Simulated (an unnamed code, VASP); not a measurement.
**One calculation of Cu, two programs**

```
CELL_PARAMETERS angstrom
2.51882 0.00000 0.00000
-1.25941 2.18136 0.00000
0.00000 0.00000 4.12665
ATOMIC_POSITIONS crystal
Cu 0.33333 0.66667 0.25000
Cu 0.66667 0.33333 0.75000
```

Alike in both runs: task single point; functional LDA; k mesh 16 × 16 × 9; occupations fermi-dirac, width 0.1 eV; no spin polarisation.

|  | VASP | unnamed code |
| --- | --- | --- |
| version | VASP 6.6.1 | unnamed code |
| potentials or method | VASP PAW LDA potentials, release 64 (Cu), cutoff 520 eV | plane waves (420 eV) with PAW, scalar-relativistic |
| valence electrons in the cell | 22 | 38 |

VASP gave:

| Property | Result |
| --- | --- |
| pressure (GPa) | -5.8 |
| traceless stress, the component that is largest in VASP (GPa) | -0.18 |

Q: What did the unnamed code give for the same quantities?

A: Pressure (GPa): -6.7; traceless stress, the component that is largest in VASP (GPa): -0.15.

LDA's correlation is that of Perdew and Zunger in VASP and of Perdew and Wang (1992) in the unnamed code. VASP's potentials hold 22 valence electrons a cell and the unnamed code's 38, so a difference there can come from the potentials and not from the codes.
